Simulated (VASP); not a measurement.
# ZnInGaO4 (R3m) in VASP: notebook

Runs on ZnInGaO4. Level: RPBE. Tasks: single point.

All numbers are computed with VASP 6.6.1; they aren't measurements. Logs are shortened: lines on timing, memory, paths and dates and some standing lists are left out, and cuts for length are marked.

## 1. The cell of the first run

It takes space group R3m (No. 160, trigonal). Conventional cell: a = 3.361 Å, b = 3.361 Å, c = 26.140 Å, α = 90.00°, β = 90.00°, γ = 120.00°. Within 2.7 Å of Zn (site symmetry 3m) lie 5 O at 2.01 to 2.53 Å. Within 2.9 Å of In (site symmetry 3m) lie 6 O at 2.22 to 2.23 Å. Within 2.6 Å of Ga (site symmetry 3m) lie 5 O at 1.94 to 2.00 Å. O (site symmetry 3m) has 1 Zn at 2.01 Å and 3 In at 2.22 Å within 2.7 Å. O (site symmetry 3m) has 1 Ga at 1.98 Å and 3 In at 2.23 Å within 2.6 Å. O (site symmetry 3m) has 3 Ga at 1.94 Å and 1 Zn at 2.53 Å within 2.6 Å. Within 2.8 Å of O (site symmetry 3m) lie 1 Ga at 2.00 Å and 3 Zn at 2.02 Å and 3 O at 2.76 Å.

## 2. Single point, RPBE

File INCAR:

```
PREC     = Accurate       # precision mode
ENCUT    = 600            # plane-wave cutoff, eV
EDIFF    = 1E-6           # SCF threshold, eV
ISMEAR   = 0              # smearing method
SIGMA    = 0.1            # smearing width, eV
LREAL    = F              # projectors in reciprocal space
LASPH    = T              # aspherical terms in the spheres
NELM     = 120            # most SCF steps
ALGO     = Normal         # electronic algorithm
ISIF     = 2              # what is computed and relaxed
LWAVE    = F              # write WAVECAR
LCHARG   = F              # write CHGCAR
GGA      = RP             # functional
NBANDS   = 40             # bands
GGA_COMPAT= F
```

File KPOINTS:

```
regular mesh
0
Gamma
  6 6 6
```

File POSCAR:

```
ZnInGaO4
1.0
    1.6803268700      0.9701371700      8.7134054600
   -1.6803268700      0.9701371700      8.7134054600
    0.0000000000     -1.9402743400      8.7134054600
Zn In Ga O
1 1 1 4
Direct
    0.2183820000      0.2183820000      0.2183820000
    0.0027680000      0.0027680000      0.0027680000
    0.7870340000      0.7870340000      0.7870340000
    0.2951430000      0.2951430000      0.2951430000
    0.7113580000      0.7113580000      0.7113580000
    0.1217170000      0.1217170000      0.1217170000
    0.8635990000      0.8635990000      0.8635990000
```

Potentials or basis: VASP PAW PBE potentials, release 64 (Zn, In_d, Ga_d, O).

The run is started by

```sh
> cat potpaw_PBE.64/Zn/POTCAR potpaw_PBE.64/In_d/POTCAR potpaw_PBE.64/Ga_d/POTCAR potpaw_PBE.64/O/POTCAR > POTCAR
> mpirun -np 1 vasp_std > vasp.out
```

OUTCAR:

```text
PREC = Accurate
   ENCUT = 600
   EDIFF = 1E-6
   ISMEAR = 0
   LREAL = F
   LASPH = T
   NELM = 120
   ISIF = 2
   GGA = RP

 ion  position               nearest neighbor table
   1  0.218  0.218  0.218-   4 2.01   7 2.02   7 2.02   7 2.02
   2  0.003  0.003  0.003-   4 2.22   4 2.22   4 2.22   5 2.23   5 2.23   5 2.23
   3  0.787  0.787  0.787-   6 1.94   6 1.94   6 1.94   5 1.98   7 2.00
   4  0.295  0.295  0.295-   1 2.01   2 2.22   2 2.22   2 2.22
   5  0.711  0.711  0.711-   3 1.98   2 2.23   2 2.23   2 2.23
   6  0.122  0.122  0.122-   3 1.94   3 1.94   3 1.94
   7  0.864  0.864  0.864-   3 2.00   1 2.02   1 2.02   1 2.02

  LATTYP: Found a trigonal (rhomboedric) cell.
 ALAT       =     8.9268190992
 COS(alpha) =     0.9291362596

  Lattice vectors:

 A1 = (   1.6803268700,   0.9701371700,   8.7134054600)
 A2 = (  -1.6803268700,   0.9701371700,   8.7134054600)
 A3 = (   0.0000000000,  -1.9402743400,   8.7134054600)

Analysis of symmetry for initial positions (statically):
=====================================================================
 Subroutine PRICEL returns:
 Original cell was already a primitive cell.

 Routine SETGRP: Setting up the symmetry group for a
 trigonal (rhombohedral) supercell.

 Subroutine GETGRP returns: Found  6 space group operations
 (whereof  6 operations were pure point group operations)
 out of a pool of 12 trial point group operations.

The static configuration has the point symmetry C_3v.

Analysis of symmetry for dynamics (positions and initial velocities):
=====================================================================
 Subroutine PRICEL returns:
 Original cell was already a primitive cell.

 Routine SETGRP: Setting up the symmetry group for a
 trigonal (rhombohedral) supercell.

 Subroutine GETGRP returns: Found  6 space group operations
 (whereof  6 operations were pure point group operations)
 out of a pool of 12 trial point group operations.

The dynamic configuration has the point symmetry C_3v.

 Subroutine INISYM returns: Found  6 space group operations
 (whereof  6 operations are pure point group operations),
 and found     1 'primitive' translations

----------------------------------------------------------------------------------------

                                     Primitive cell

  volume of cell :      85.2248

  direct lattice vectors                    reciprocal lattice vectors
[... 101 lines left out ...]
   IBRION =     -1    ionic relax: 0-MD 1-quasi-New 2-CG
   NFREE  =      0    steps in history (QN), initial steepest desc. (CG)
   ISIF   =      2    stress and relaxation
   ISYM   =      2    0-nonsym 1-usesym 2-fastsym
   POTIM  = 0.5000    time-step for ionic-motion
   TEBEG  =    0.0;   TEEND  =   0.0 temperature during run
   PSTRESS=    0.0 pullay stress
   NELECT =      62.0000    total number of electrons
   NUPDOWN=      -1.0000    fix difference up-down
   EMIN   =  10.00;   EMAX   =-10.00  energy-range for DOS
   EFERMI =   0.00;   METHOD = LEGACY
   ISMEAR =     0;   SIGMA  =   0.10  broadening in eV -4-tet -1-fermi 0-gaus
   EFERMI_NEDOS =   21; number of points for ismear=-14 and -15
   IALGO  =     38    algorithm
   IMIX   =      4    mixing-type and parameters
     AMIX     =   0.40;   BMIX     =  1.00
     AMIX_MAG =   1.60;   BMIX_MAG =  1.00
  volume/ion in A,a.u.               =      12.17        82.16
  Fermi-wavevector in a.u.,A,eV,Ry     =   1.472369  2.782374 29.495673  2.167871
  Thomas-Fermi vector in A             =   2.587392
   LORBIT       =      0    0 simple, 1 ext, 2 COOP (PROOUT), +10 PAW based schemes
   GGA     = RP    functional components
   LHFCALC =     F    Hartree Fock is set to
   AEXX    =    0.0000 exact exchange contribution
   IVDW    =     0    specifies the selected vdW correction
   LEPSILON=     F    determine dielectric tensor
   LRPA    =     F    only Hartree local field effects (RPA)
 non-spin polarized calculation
 Gauss-broadening in eV      SIGMA  =   0.10
  energy-cutoff  :      600.00
  volume of cell :       85.22
 maximum number of plane-waves:      2878
   NGX = 35   NGY = 35   NGZ = 35

 number of electron      62.0000007 magnetization

 Free energy of the ion-electron system (eV)
  ---------------------------------------------------
  ext. energy  EPLUGINS =         0.00000000
  ---------------------------------------------------
  free energy    TOTEN  =       -35.08574736 eV

  energy without entropy =      -35.08574736  energy(sigma->0) =      -35.08574736

 E-fermi :   4.2675     XC(G=0): -10.7466

 val. band max:        3.7520049599   @ k =   0.0000   0.0000   0.0000
 cond. band min:       4.8951711256   @ k =   0.0000   0.0000   0.0000
 fundamental gap:      1.1431661657
 Fermi energy:         4.2675011609

 k-point     1 :       0.0000    0.0000    0.0000
  band No.  band energies     occupation
      1     -14.8063      2.00000
      2     -13.9182      2.00000
      3     -13.3440      2.00000
      4     -12.9615      2.00000
      5      -9.6340      2.00000
      6      -9.6340      2.00000
[... 1021 lines left out ...]
     39      14.3112      0.00000
     40      14.8582      0.00000

 [... further k-points ...]

------------------------ aborting loop because EDIFF is reached ----------------------------------------

  FORCE on cell =-STRESS in cart. coord.  units (eV):
  Direction    XX          YY          ZZ          XY          YZ          ZX
  --------------------------------------------------------------------------------------
  -------------------------------------------------------------------------------------
  Total        2.1918172      2.1918172      2.1769246      0.0000000      0.0000000      0.0000000
  in kB       41.2048965     41.2048965     40.9249242      0.0000000      0.0000000      0.0000000
  external PRESSURE =      41.1115724 kB  Pullay stress =       0.0000000 kB

 VOLUME and BASIS-vectors are now :
 -----------------------------------------------------------------------------
  energy-cutoff  :      600.00
  volume of cell :       85.22
      direct lattice vectors                 reciprocal lattice vectors
     1.680326870  0.970137170  8.713405460     0.297561152  0.171797012  0.038255230
    -1.680326870  0.970137170  8.713405460    -0.297561152  0.171797012  0.038255230
     0.000000000 -1.940274340  8.713405460     0.000000000 -0.343594023  0.038255230

 POSITION                                       TOTAL-FORCE (eV/Angst)
 -----------------------------------------------------------------------------------
      0.00000      0.00000      5.70855         0.000000      0.000000      0.037197
      0.00000      0.00000      0.07236         0.000000     -0.000000      0.044047
      0.00000      0.00000     20.57324         0.000000      0.000000      0.023488
      0.00000      0.00000      7.71510         0.000000      0.000000      0.018275
      0.00000      0.00000     18.59505         0.000000      0.000000     -0.032317
      0.00000      0.00000      3.18171         0.000000     -0.000000     -0.099097
      0.00000      0.00000     22.57466         0.000000      0.000000      0.008407
 -----------------------------------------------------------------------------------
    total drift:                                0.000000      0.000000      0.001686

  FREE ENERGIE OF THE ION-ELECTRON SYSTEM (eV)
  ---------------------------------------------------
  free  energy   TOTEN  =       -35.0857473632 eV

  energy  without entropy=      -35.0857473632  energy(sigma->0) =      -35.08574736
```

OSZICAR:

```text
N       E                     dE             d eps       ncg     rms          rms(c)
DAV:   1     0.765024397507E+03    0.76502E+03   -0.31919E+04  2792   0.265E+03
DAV:   2     0.977219270747E+02   -0.66730E+03   -0.62232E+03  2656   0.668E+02
DAV:   3    -0.328480705676E+02   -0.13057E+03   -0.12674E+03  2864   0.236E+02
DAV:   4    -0.413156546403E+02   -0.84676E+01   -0.83961E+01  3280   0.637E+01
DAV:   5    -0.415669766855E+02   -0.25132E+00   -0.25107E+00  3248   0.111E+01    0.170E+01
DAV:   6    -0.348452804378E+02    0.67217E+01   -0.19716E+01  4480   0.664E+01    0.993E+00
DAV:   7    -0.351096266506E+02   -0.26435E+00   -0.38323E+00  2704   0.135E+01    0.471E+00
DAV:   8    -0.350815745993E+02    0.28052E-01   -0.28149E-01  4136   0.452E+00    0.238E+00
DAV:   9    -0.350823722330E+02   -0.79763E-03   -0.71821E-02  3920   0.366E+00    0.468E-01
DAV:  10    -0.350841163909E+02   -0.17442E-02   -0.17527E-02  3312   0.124E+00    0.170E-01
DAV:  11    -0.350848370479E+02   -0.72066E-03   -0.38825E-03  3296   0.488E-01    0.112E-01
DAV:  12    -0.350854913503E+02   -0.65430E-03   -0.53288E-04  3024   0.289E-01    0.680E-02
DAV:  13    -0.350857323225E+02   -0.24097E-03   -0.51961E-04  2952   0.206E-01    0.247E-02
DAV:  14    -0.350857407740E+02   -0.84516E-05   -0.81771E-05  3528   0.803E-02    0.108E-02
DAV:  15    -0.350857446972E+02   -0.39232E-05   -0.24057E-05  3176   0.340E-02    0.761E-03
DAV:  16    -0.350857472857E+02   -0.25884E-05   -0.55630E-06  2752   0.188E-02    0.272E-03
DAV:  17    -0.350857473632E+02   -0.77526E-07   -0.56552E-07  2184   0.967E-03
   1 F= -.35085747E+02 E0= -.35085747E+02  d E =-.818663E-14
```

Run time: 28 min. Hardware: 1 thread of Oxide Virtual Turin-like, shared host; peak memory 0.78 GiB.

What came out:

```
Free energy            : -35.0857 eV
Pressure               : 4.1 GPa
Largest force          : 0.099 eV/Å
Band gap on the k mesh : 1.14 eV
```

Forces on the atoms (eV/Å):
```
Zn   0.000  0.000  0.037
In   0.000  0.000  0.044
Ga   0.000  0.000  0.023
O    0.000  0.000  0.018
O    0.000  0.000 -0.032
O    0.000  0.000 -0.099
O    0.000  0.000  0.008
```

Levels at points of the mesh, in eV from the valence-band top:
```
           k point  band 27  band 28  band 29  band 30  band 31  band 32  band 33  band 34  band 35  band 36
(0.00, 0.00, 0.00)    -0.78    -0.78    -0.53     0.00     0.00     1.14     4.26     4.94     5.88    10.14
(0.50, 0.00, 0.00)    -2.14    -1.10    -1.07    -0.53    -0.27     5.19     5.81     6.57     7.28     8.40
(0.50, 0.50, 0.00)    -1.48    -1.24    -1.08    -0.78    -0.46     5.28     5.67     6.59     7.36     8.49
(0.50, 0.50, 0.50)    -1.28    -0.81    -0.81     0.00     0.00     2.51     2.88     5.21     6.15    10.15
```

Caveat: the cell stands under pressure; the PAW data sets were made with another functional, which shifts forces and pressure a little; spin-orbit coupling is left out, which moves the levels of the heavy elements. A k mesh can miss the band edges.

## 3. Single point, RPBE

This run uses another cell than the first one, of 12.48 Å³/atom.

File INCAR:

```
SYSTEM = ZnInGaO4
ALGO = Normal
EDIFF = 1E-6
ENCUT = 600
GGA = RP
GGA_COMPAT = .FALSE.
ISIF = 2
ISMEAR = 0
LASPH = .TRUE.
LCHARG = .TRUE.
LELF = .TRUE.
LREAL = .FALSE.
LVHAR = .TRUE.
LWAVE = .FALSE.
NBANDS = 40
NELM = 120
PREC = Accurate
SIGMA = 0.02
```

File KPOINTS:

```
k-points
0
G
  9 9 9
  0 0 0
```

File POSCAR:

```
ZnInGaO4
1.0
    1.6936967679      0.9778562849      8.7924922610
   -1.6936967679      0.9778562849      8.7924922610
    0.0000000000     -1.9557125697      8.7924922610
Zn In Ga O
1 1 1 4
Direct
    0.2188155352      0.2188155352      0.2188155352
    0.0032093851      0.0032093851      0.0032093851
    0.7870074112      0.7870074112      0.7870074112
    0.2954462234      0.2954462234      0.2954462234
    0.7112175552      0.7112175552      0.7112175552
    0.1209565633      0.1209565633      0.1209565633
    0.8633483267      0.8633483267      0.8633483267
```

Potentials or basis: VASP PAW PBE potentials, release 64 (Zn, In_d, Ga_d, O).

The run is started by

```sh
> cat potpaw_PBE.64/Zn/POTCAR potpaw_PBE.64/In_d/POTCAR potpaw_PBE.64/Ga_d/POTCAR potpaw_PBE.64/O/POTCAR > POTCAR
> mpirun -np 1 vasp_std > vasp.out
```

It took 79 min on 1 thread of Oxide Virtual Turin-like, shared host; peak memory 0.95 GiB.

The run converged. Its results:

```yaml
Free_energy: -35.1225 eV
Pressure: 0.4 GPa
Largest_force: 0.009 eV/Å
Band_gap_on_the_k_mesh: 1.09 eV
```

Forces on the atoms (eV/Å):
```
Zn   0.000  0.000  0.001
In   0.000  0.000 -0.001
Ga   0.000  0.000 -0.007
O    0.000  0.000  0.009
O    0.000  0.000  0.003
O    0.000  0.000 -0.002
O    0.000  0.000 -0.003
```

Levels at points of the mesh, in eV from the valence-band top:
| k point | band 28 | band 29 | band 30 | band 31 | band 32 | band 33 | band 34 | band 35 |
| --- | --- | --- | --- | --- | --- | --- | --- | --- |
| (0.00, 0.00, 0.00) | -0.69 | -0.43 | 0.00 | 0.00 | 1.09 | 4.19 | 4.83 | 5.91 |

Caveat: the PAW data sets were made with another functional, which shifts forces and pressure a little; spin-orbit coupling is left out, which moves the levels of the heavy elements.
